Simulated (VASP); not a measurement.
Wanted: the native input for a VASP 6.6.1 run.

```
Task                   : single point
Functional             : revPBE
Dispersion             : D3(BJ)
Potentials or basis    : VASP PAW PBE potentials, release 64 (As)
Cutoff                 : 400 eV
k mesh                 : 12 × 12 × 1
Occupations            : gaussian, width 0.04 eV
Spin                   : no spin polarisation
Dipole correction      : yes
Further INCAR settings : ALGO = Normal; EDIFF = 1e-06; NBANDS = 12; NELMDL = -8
```

The structure of As lies in POSCAR:

```
As
1.0
    3.5650564783      0.0000000000      0.0000000000
   -1.7825282392      3.0874294761      0.0000000000
    0.0000000000      0.0000000000     23.9995303165
As
2
Direct
    0.3333333333      0.6666666667      0.6495421434
    1.0000000000      0.0000000000      0.7077820823
```

One way to write it, as run:

INCAR

```
  PREC = Accurate
  ENCUT = 400
  EDIFF = 1E-6
  ISMEAR = 0
  SIGMA = 0.04
  LREAL = False
  LASPH = True
  NELM = 120
  ALGO = Normal
  ISIF = 2
  LWAVE = False
  LCHARG = False
  LDIPOL = True
  IDIPOL = 3
  DIPOL = 0.5 0.5 0.679
  GGA = RE
  IVDW = 12
  NBANDS = 12
  GGA_COMPAT = False
  NELMDL = -8
```

KPOINTS

```
Automatic mesh
0
Gamma
  12 12 1
```

Potentials or basis: VASP PAW PBE potentials, release 64 (As).

Command:

```sh
$ cat potpaw_PBE.64/As/POTCAR > POTCAR
$ mpirun -np 1 vasp_std > vasp.out
```

It gave:

```json
{"Largest force": "0.175 eV/Å", "Band gap on the k mesh": "1.59 eV (least direct gap 2.12 eV)", "Dispersion energy per atom": "-0.433 eV"}
```

Caveat: the PAW data sets were made with another functional, which shifts forces and pressure a little.

Wall time 39 s on 1 thread of Intel Xeon 8481C, on a shared host, peak memory 0.28 GiB.
